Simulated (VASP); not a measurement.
# KCl (Fm-3m) in VASP: further runs

The runs below take KCl through single point, with PBE0.

Everything below comes from runs of VASP 6.6.1. Logs are shortened: lines on timing, memory, paths and dates and some standing lists are left out, and cuts for length are marked.

### 1 The cell of the first run

The structure is cubic, space group Fm-3m (No. 225). The conventional cell has a = 6.164 Å, b = 6.164 Å, c = 6.164 Å, α = 90.00°, β = 90.00°, γ = 90.00°. Within 4.1 Å of K (site symmetry m-3m) lie 6 Cl at 3.08 Å. Cl (site symmetry m-3m) has 6 K at 3.08 Å within 4.1 Å.

### 2 Single point, PBE0

The input, POSCAR:

```
KCl
1.0
    0.0000000000      3.0822383035      3.0822383035
    3.0822383035      0.0000000000      3.0822383035
    3.0822383035      3.0822383035      0.0000000000
K Cl
1 1
Direct
    0.0000000000      0.0000000000      0.0000000000
    0.5000000000      0.5000000000      0.5000000000
```

The input, INCAR.step1:

```
SYSTEM = KCl
PREC = Accurate ; ENCUT = 520
EDIFF = 1E-5 ; ISMEAR = -1
SIGMA = 0.05 ; LREAL = .FALSE.
LASPH = .TRUE. ; NELM = 60
ALGO = Normal ; ISIF = 2
LWAVE = .TRUE. ; LCHARG = .FALSE.
GGA = PE ; NBANDS = 15
```

The input, INCAR.step2:

```
SYSTEM = KCl
PREC = Accurate ; ENCUT = 520
EDIFF = 1E-7 ; ISMEAR = -1
SIGMA = 0.05 ; LREAL = .FALSE.
LASPH = .TRUE. ; NELM = 60
ALGO = Normal ; ISIF = 2
LWAVE = .FALSE. ; LCHARG = .FALSE.
GGA = PE ; LHFCALC = .TRUE.
AEXX = 0.25 ; PRECFOCK = Normal
ISTART = 1 ; NBANDS = 15
```

The input, KPOINTS:

```
Automatic mesh
0
G
  4 4 4
  0 0 0
```

Potentials or basis: VASP PAW PBE potentials, release 64 (K_sv, Cl).

Command:

```sh
$ cat potpaw_PBE.64/K_sv/POTCAR potpaw_PBE.64/Cl/POTCAR > POTCAR
$ cp INCAR.step1 INCAR
$ mpirun -np 1 vasp_std > vasp.out
$ cp INCAR.step2 INCAR
$ mpirun -np 1 vasp_std > vasp.out
```

OUTCAR:

```text
SYSTEM = KCl
   PREC = Accurate
   ENCUT = 520
   EDIFF = 1E-7
   ISMEAR = -1
   LREAL = .FALSE.
   LASPH = .TRUE.
   NELM = 60
   ISIF = 2
   GGA = PE
   LHFCALC = .TRUE.
   AEXX = 0.25
   PRECFOCK = Normal
   ISTART = 1

 ion  position               nearest neighbor table
   1  0.000  0.000  0.000-   2 3.08   2 3.08   2 3.08   2 3.08   2 3.08   2 3.08
   2  0.500  0.500  0.500-   1 3.08   1 3.08   1 3.08   1 3.08   1 3.08   1 3.08

  LATTYP: Found a face centered cubic cell.
 ALAT       =     6.1644766070

  Lattice vectors:

 A1 = (   0.0000000000,   3.0822383035,   3.0822383035)
 A2 = (   3.0822383035,   0.0000000000,   3.0822383035)
 A3 = (   3.0822383035,   3.0822383035,   0.0000000000)

Analysis of symmetry for initial positions (statically):
=====================================================================
 Subroutine PRICEL returns:
 Original cell was already a primitive cell.

 Routine SETGRP: Setting up the symmetry group for a
 face centered cubic supercell.

 Subroutine GETGRP returns: Found 48 space group operations
 (whereof 48 operations were pure point group operations)
 out of a pool of 48 trial point group operations.

The static configuration has the point symmetry O_h .

Analysis of symmetry for dynamics (positions and initial velocities):
=====================================================================
 Subroutine PRICEL returns:
 Original cell was already a primitive cell.

 Routine SETGRP: Setting up the symmetry group for a
 face centered cubic supercell.

 Subroutine GETGRP returns: Found 48 space group operations
 (whereof 48 operations were pure point group operations)
 out of a pool of 48 trial point group operations.

The dynamic configuration has the point symmetry O_h .

 Subroutine INISYM returns: Found 48 space group operations
 (whereof 48 operations are pure point group operations),
 and found     1 'primitive' translations

----------------------------------------------------------------------------------------

                                     Primitive cell

  volume of cell :      58.5637

  direct lattice vectors                    reciprocal lattice vectors
     0.000000000  3.082238304  3.082238304    -0.162219774  0.162219774  0.162219774
     3.082238304  0.000000000  3.082238304     0.162219774 -0.162219774  0.162219774
     3.082238304  3.082238304  0.000000000     0.162219774  0.162219774 -0.162219774

  length of vectors
     4.358943211  4.358943211  4.358943211     0.280972890  0.280972890  0.280972890

  position of ions in fractional coordinates (direct lattice)
     0.000000000  0.000000000  0.000000000
     0.500000000  0.500000000  0.500000000

  ion indices of the primitive-cell ions
   primitive index   ion index
                 1           1
                 2           2

----------------------------------------------------------------------------------------

 KPOINTS: Automatic mesh

Automatic generation of k-mesh.
 Grid dimensions read from file:
 generate k-points for:    4    4    4

 Generating k-lattice:

  Cartesian coordinates                     Fractional coordinates (reciprocal lattice)
    -0.040554943  0.040554943  0.040554943     0.250000000  0.000000000  0.000000000
     0.040554943 -0.040554943  0.040554943     0.000000000  0.250000000  0.000000000
     0.040554943  0.040554943 -0.040554943     0.000000000  0.000000000  0.250000000

  Length of vectors
     0.070243222  0.070243222  0.070243222

  Shift w.r.t. Gamma in fractional coordinates (k-lattice)
     0.000000000  0.000000000  0.000000000

 Subroutine IBZKPT returns following result:
 ===========================================

 Found      8 irreducible k-points:

 Following reciprocal coordinates:
            Coordinates               Weight
  0.000000  0.000000  0.000000      1.000000
  0.250000  0.000000  0.000000      8.000000
  0.500000  0.000000  0.000000      4.000000
  0.250000  0.250000  0.000000      6.000000
  0.500000  0.250000  0.000000     24.000000
 -0.250000  0.250000  0.000000     12.000000
  0.500000  0.500000  0.000000      3.000000
 -0.250000  0.500000  0.250000      6.000000
   k-points           NKPTS =      8   k-points in BZ     NKDIM =     64   number of bands    NBANDS=     15
   number of dos      NEDOS =    301   number of ions     NIONS =      2
   total plane-waves  NPLWV =  32768
   dimension x,y,z NGX =    32 NGY =   32 NGZ =   32
   dimension x,y,z NGXF=    64 NGYF=   64 NGZF=   64
   ions per type =               1   1
   NGX,Y,Z   is equivalent  to a cutoff of  12.20, 12.20, 12.20 a.u.
   NGXF,Y,Z  is equivalent  to a cutoff of  24.41, 24.41, 24.41 a.u.
 SYSTEM =  KCl
   PREC   = accura    normal or accurate (medium, high low for compatibility)
   ISTART =      1    job   : 0-new  1-cont  2-samecut
   ICHARG =      0    charge: 1-file 2-atom 10-const
   ISPIN  =      1    spin polarized calculation?
   LNONCOLLINEAR =      F non collinear calculations
[... 87 lines left out ...]
      2     -16.4492      2.00000
      3     -14.2243      2.00000
      4     -14.2243      2.00000
      5     -14.0820      2.00000
      6      -3.6632      2.00000
      7      -3.1891      2.00000
      8      -3.1891      2.00000
      9       5.8444      0.00000
     10       7.5046      0.00000
     11       8.6083      0.00000
     12       8.6083      0.00000
     13       9.7279      0.00000
     14       9.7279      0.00000
     15      13.6397      0.00000

 k-point     3 :       0.5000    0.0000    0.0000
  band No.  band energies     occupation
      1     -32.1059      2.00000
      2     -16.5365      2.00000
      3     -14.2283      2.00000
      4     -14.2283      2.00000
      5     -13.9516      2.00000
      6      -4.2221      2.00000
      7      -3.3813      2.00000
      8      -3.3813      2.00000
      9       6.8701      0.00000
     10       8.1678      0.00000
     11      10.3494      0.00000
     12      10.3494      0.00000
     13      10.9386      0.00000
     14      10.9386      0.00000
     15      12.1968      0.00000

 k-point     4 :       0.2500    0.2500    0.0000
  band No.  band energies     occupation
      1     -32.1112      2.00000
      2     -16.3908      2.00000
      3     -14.2570      2.00000
      4     -14.2570      2.00000
      5     -14.1378      2.00000
      6      -3.7255      2.00000
      7      -3.1343      2.00000
      8      -3.1343      2.00000
      9       6.0779      0.00000
     10       6.4324      0.00000
     11       9.3118      0.00000
     12       9.4752      0.00000
     13       9.4752      0.00000
     14      10.2418      0.00000
     15      13.1360      0.00000

 k-point     5 :       0.5000    0.2500    0.0000
  band No.  band energies     occupation
      1     -32.1037      2.00000
      2     -16.3925      2.00000
      3     -14.3044      2.00000
      4     -14.2616      2.00000
      5     -14.1271      2.00000
      6      -3.8693      2.00000
      7      -3.4537      2.00000
      8      -3.3121      2.00000
      9       6.6172      0.00000
     10       7.7930      0.00000
     11       9.7568      0.00000
     12      10.2694      0.00000
     13      10.4474      0.00000
     14      10.9982      0.00000
     15      11.8018      0.00000

 k-point     6 :      -0.2500    0.2500    0.0000
  band No.  band energies     occupation
      1     -32.1061      2.00000
      2     -16.4506      2.00000
      3     -14.3041      2.00000
      4     -14.2290      2.00000
      5     -14.0372      2.00000
      6      -3.9428      2.00000
      7      -3.3648      2.00000
      8      -3.3610      2.00000
      9       7.0813      0.00000
     10       7.4520      0.00000
     11       9.3799      0.00000
     12       9.4743      0.00000
     13      10.2646      0.00000
     14      11.4969      0.00000
     15      12.0378      0.00000

 k-point     7 :       0.5000    0.5000    0.0000
  band No.  band energies     occupation
      1     -32.1016      2.00000
      2     -16.2234      2.00000
      3     -14.4102      2.00000
      4     -14.2946      2.00000
      5     -14.2946      2.00000
      6      -3.7419      2.00000
      7      -3.2427      2.00000
      8      -3.2427      2.00000
      9       5.6275      0.00000
     10       7.9194      0.00000
     11       9.6773      0.00000
     12       9.9597      0.00000
     13      10.5075      0.00000
     14      11.7172      0.00000
     15      11.7172      0.00000

 k-point     8 :      -0.2500    0.5000    0.2500
  band No.  band energies     occupation
      1     -32.1014      2.00000
      2     -16.3243      2.00000
      3     -14.3521      2.00000
      4     -14.3521      2.00000
      5     -14.1212      2.00000
      6      -3.5661      2.00000
      7      -3.5300      2.00000
      8      -3.5300      2.00000
      9       7.3542      0.00000
     10       7.3542      0.00000
     11       9.0888      0.00000
     12       9.6870      0.00000
     13      11.7575      0.00000
     14      11.8443      0.00000
     15      11.8517      0.00000

------------------------ aborting loop because EDIFF is reached ----------------------------------------

  FORCE on cell =-STRESS in cart. coord.  units (eV):
  Direction    XX          YY          ZZ          XY          YZ          ZX
  --------------------------------------------------------------------------------------
  -------------------------------------------------------------------------------------
  Total        0.6609153      0.6609153      0.6609153     -0.0000000     -0.0000000      0.0000000
  in kB       18.0812221     18.0812221     18.0812221     -0.0000000     -0.0000000      0.0000000
  external PRESSURE =      18.0812221 kB  Pullay stress =       0.0000000 kB

 VOLUME and BASIS-vectors are now :
 -----------------------------------------------------------------------------
  energy-cutoff  :      520.00
  volume of cell :       58.56
      direct lattice vectors                 reciprocal lattice vectors
     0.000000000  3.082238304  3.082238304    -0.162219774  0.162219774  0.162219774
     3.082238304  0.000000000  3.082238304     0.162219774 -0.162219774  0.162219774
     3.082238304  3.082238304  0.000000000     0.162219774  0.162219774 -0.162219774

 POSITION                                       TOTAL-FORCE (eV/Angst)
 -----------------------------------------------------------------------------------
      0.00000      0.00000      0.00000         0.000000     -0.000000     -0.000000
      3.08224      3.08224      3.08224        -0.000000      0.000000      0.000000
 -----------------------------------------------------------------------------------
    total drift:                                0.000000      0.000000      0.000000

  FREE ENERGIE OF THE ION-ELECTRON SYSTEM (eV)
  ---------------------------------------------------
  free  energy   TOTEN  =        -8.3663673060 eV

  energy  without entropy=       -8.3663673060  energy(sigma->0) =       -8.36636731
```

It took 13 min on 1 thread of Intel Xeon Platinum 8259CL at 2.50GHz (Skylake/Cascade Lake), shared host; peak memory 0.19 GiB.

What came out:

| Quantity | Value |
| --- | --- |
| Free energy | -8.3664 eV |
| Pressure | 1.8 GPa |
| Band gap on the k mesh | 7.49 eV |

Levels at points of the mesh, in eV from the valence-band top:
```csv
k point,band 5,band 6,band 7,band 8,band 9,band 10,band 11,band 12
"(0.00, 0.00, 0.00)",-11.24,0.00,0.00,0.00,7.48,10.74,10.74,10.74
"(0.50, 0.00, 0.00)",-10.97,-1.24,-0.40,-0.40,9.85,11.15,13.33,13.33
"(0.50, 0.50, 0.00)",-11.31,-0.76,-0.26,-0.26,8.61,10.90,12.66,12.94
```

Caveat: the k points lie up to 0.44 Å⁻¹ apart; the PAW data sets were made with another functional, which shifts forces and pressure a little.

### 3 Single point, PBE0

This run uses another cell than the first one, of 29.90 Å³/atom.

The input, POSCAR:

```
KCl
1.0
    0.0000000000      3.1039449222      3.1039449222
    3.1039449222      0.0000000000      3.1039449222
    3.1039449222      3.1039449222      0.0000000000
K Cl
1 1
Direct
    0.0000000000      0.0000000000      0.0000000000
    0.5000000000      0.5000000000      0.5000000000
```

The input, INCAR.step1:

```
SYSTEM = KCl
PREC = Accurate
ENCUT = 520
EDIFF = 1E-5
ISMEAR = -1
SIGMA = 0.05
LREAL = .FALSE.
LASPH = .TRUE.
NELM = 100
ALGO = Normal
ISIF = 2
LWAVE = .TRUE.
LCHARG = .FALSE.
NBANDS = 15
GGA = PE
```

The input, INCAR.step2:

```
SYSTEM = KCl
PREC = Accurate
ENCUT = 520
EDIFF = 1E-6
ISMEAR = -1
SIGMA = 0.05
LREAL = .FALSE.
LASPH = .TRUE.
NELM = 100
ALGO = Normal
ISIF = 2
LWAVE = .FALSE.
LCHARG = .FALSE.
GGA = PE
LHFCALC = .TRUE.
AEXX = 0.25
PRECFOCK = Normal
NBANDS = 15
ISTART = 1
```

KPOINTS is that of step 2.

Potentials or basis: VASP PAW PBE potentials, release 64 (K_sv, Cl).

Command:

```sh
$ cat potpaw_PBE.64/K_sv/POTCAR potpaw_PBE.64/Cl/POTCAR > POTCAR
$ cp INCAR.step1 INCAR
$ mpirun -np 1 vasp_std > vasp.out
$ cp INCAR.step2 INCAR
$ mpirun -np 1 vasp_std > vasp.out
```

It took 9.9 min on 1 thread of Intel Xeon Platinum 8259CL at 2.50GHz (Skylake/Cascade Lake), shared host; peak memory 0.21 GiB.

The run converged. Its results:

```
Free energy            : -8.3787 eV
Pressure               : 1.3 GPa
Band gap on the k mesh : 7.40 eV
```

Levels at points of the mesh, in eV from the valence-band top:
```
           k point  band 5  band 6  band 7  band 8  band 9  band 10  band 11  band 12
(0.00, 0.00, 0.00)  -11.28    0.00    0.00    0.00    7.40    10.73    10.73    10.73
(0.50, 0.00, 0.00)  -11.03   -1.20   -0.38   -0.38    9.79    11.06    13.26    13.26
(0.50, 0.50, 0.00)  -11.35   -0.74   -0.25   -0.25    8.63    10.80    12.52    12.90
```

Caveat: the k points lie up to 0.44 Å⁻¹ apart; the PAW data sets were made with another functional, which shifts forces and pressure a little.

### 4 Single point, PBE0

This run uses another cell than the first one, of 30.53 Å³/atom.

The input, POSCAR:

```
KCl
1.0
    0.0000000000      3.1253521154      3.1253521154
    3.1253521154      0.0000000000      3.1253521154
    3.1253521154      3.1253521154      0.0000000000
K Cl
1 1
Direct
    0.0000000000      0.0000000000      0.0000000000
    0.5000000000      0.5000000000      0.5000000000
```

The input, INCAR.step1:

```
SYSTEM = KCl
PREC = Accurate ; ENCUT = 520
EDIFF = 1E-5 ; ISMEAR = -1
SIGMA = 0.05 ; LREAL = .False.
LASPH = .True. ; NELM = 80
ALGO = Normal ; ISIF = 2
LWAVE = .True. ; LCHARG = .False.
NBANDS = 15 ; GGA = PE
```

The input, INCAR.step2:

```
SYSTEM = KCl
PREC = Accurate ; ENCUT = 520
EDIFF = 1E-7 ; ISMEAR = -1
SIGMA = 0.05 ; LREAL = .False.
LASPH = .True. ; NELM = 80
ALGO = Normal ; ISIF = 2
LWAVE = .False. ; LCHARG = .False.
GGA = PE ; LHFCALC = .True.
AEXX = 0.25 ; PRECFOCK = Normal
NBANDS = 15 ; ISTART = 1
```

The input, KPOINTS:

```
Automatic mesh
0
Gamma
  4 4 4
  0 0 0
```

Command:

```sh
$ cat potpaw_PBE.64/K_sv/POTCAR potpaw_PBE.64/Cl/POTCAR > POTCAR
$ cp INCAR.step1 INCAR
$ mpirun -np 1 vasp_std > vasp.out
$ cp INCAR.step2 INCAR
$ mpirun -np 1 vasp_std > vasp.out
```

It took 13 min on 1 thread of Intel Xeon Platinum 8259CL at 2.50GHz (Skylake/Cascade Lake), shared host; peak memory 0.21 GiB.

The run converged. Its results:

| Item | Value |
| --- | --- |
| Free energy | -8.3871 eV |
| Pressure | 0.8 GPa |
| Band gap on the k mesh | 7.33 eV |

Levels at points of the mesh, in eV from the valence-band top:
```csv
k point,band 6,band 7,band 8,band 9,band 10,band 11
"(0.00, 0.00, 0.00)",0.00,0.00,0.00,7.32,10.71,10.71
"(0.50, 0.00, 0.00)",-1.15,-0.36,-0.36,9.72,10.97,13.18
"(0.50, 0.50, 0.00)",-0.73,-0.25,-0.25,8.65,10.70,12.39
```

Caveat: the k points lie up to 0.44 Å⁻¹ apart; the PAW data sets were made with another functional, which shifts forces and pressure a little.

### 5 Single point, PBE0

This run uses another cell than the first one, of 31.15 Å³/atom.

The input, POSCAR:

```
KCl
1.0
    0.0000000000      3.1464700000      3.1464700000
    3.1464700000      0.0000000000      3.1464700000
    3.1464700000      3.1464700000      0.0000000000
K Cl
1 1
Direct
    0.0000000000      0.0000000000      0.0000000000
    0.5000000000      0.5000000000      0.5000000000
```

The input, INCAR.step1:

```
SYSTEM = KCl
ALGO     = Normal         ! electronic algorithm
EDIFF    = 1E-5           ! SCF threshold, eV
ENCUT    = 520            ! plane-wave cutoff, eV
GGA      = PE             ! functional
ISIF     = 2              ! what is computed and relaxed
ISMEAR   = -1             ! smearing method
LASPH    = .TRUE.         ! aspherical terms in the spheres
LCHARG   = .FALSE.        ! write CHGCAR
LREAL    = .FALSE.        ! projectors in reciprocal space
LWAVE    = .TRUE.         ! write WAVECAR
NBANDS   = 15             ! bands
NELM     = 60             ! most SCF steps
PREC     = Accurate       ! precision mode
SIGMA    = 0.05           ! smearing width, eV
```

The input, INCAR.step2:

```
SYSTEM = KCl
AEXX     = 0.25           ! exact-exchange fraction
ALGO     = Normal         ! electronic algorithm
EDIFF    = 1E-6           ! SCF threshold, eV
ENCUT    = 520            ! plane-wave cutoff, eV
GGA      = PE             ! functional
ISIF     = 2              ! what is computed and relaxed
ISMEAR   = -1             ! smearing method
ISTART   = 1            
LASPH    = .TRUE.         ! aspherical terms in the spheres
LCHARG   = .FALSE.        ! write CHGCAR
LHFCALC  = .TRUE.         ! exact exchange
LREAL    = .FALSE.        ! projectors in reciprocal space
LWAVE    = .FALSE.        ! write WAVECAR
NBANDS   = 15             ! bands
NELM     = 60             ! most SCF steps
PREC     = Accurate       ! precision mode
PRECFOCK = Normal       
SIGMA    = 0.05           ! smearing width, eV
```

The input, KPOINTS:

```
k-points
0
G
  4 4 4
  0 0 0
```

Command:

```sh
$ cat potpaw_PBE.64/K_sv/POTCAR potpaw_PBE.64/Cl/POTCAR > POTCAR
$ cp INCAR.step1 INCAR
$ mpirun -np 1 vasp_std > vasp.out
$ cp INCAR.step2 INCAR
$ mpirun -np 1 vasp_std > vasp.out
```

Wall time 7.9 min (1 thread of Intel Xeon Platinum 8259CL at 2.50GHz (Skylake/Cascade Lake), shared host); peak memory 0.22 GiB.

It converged, with:

| Property | Result |
| --- | --- |
| Free energy | -8.3922 eV |
| Pressure | 0.4 GPa |
| Band gap on the k mesh | 7.25 eV |

Levels at points of the mesh, in eV from the valence-band top:
```
           k point  band 4  band 5  band 6  band 7  band 8  band 9  band 10  band 11  band 12  band 13
(0.00, 0.00, 0.00)  -11.38  -11.38    0.00    0.00    0.00    7.25    10.70    10.70    10.70    11.71
(0.50, 0.00, 0.00)  -11.39  -11.16   -1.12   -0.34   -0.34    9.66    10.88    13.11    13.11    13.68
(0.50, 0.50, 0.00)  -11.44  -11.44   -0.71   -0.25   -0.25    8.66    10.60    12.26    12.82    13.21
```

Caveat: the k points lie up to 0.43 Å⁻¹ apart; the PAW data sets were made with another functional, which shifts forces and pressure a little.

### 6 Summary

```tsv
cell	gap on the mesh (eV)	pressure (GPa)
a = 4.359 Å, angles 60.0°, 2 atoms	7.49	1.8
a = 4.390 Å, angles 60.0°, 2 atoms	7.40	1.3
a = 4.420 Å, angles 60.0°, 2 atoms	7.33	0.8
a = 4.450 Å, angles 60.0°, 2 atoms	7.25	0.4
```

Alike in all rows: task single point; level PBE0; potentials or basis VASP PAW PBE potentials, release 64 (K_sv, Cl); no spin polarisation; k mesh 4 × 4 × 4; cutoff (eV) 520; smearing fermi-dirac 0.05 eV.

Caveats: all runs use coarse meshes; the PAW data sets were made with another functional, which shifts forces and pressure a little.

Absolute energies hang on the potentials; compare differences alone.
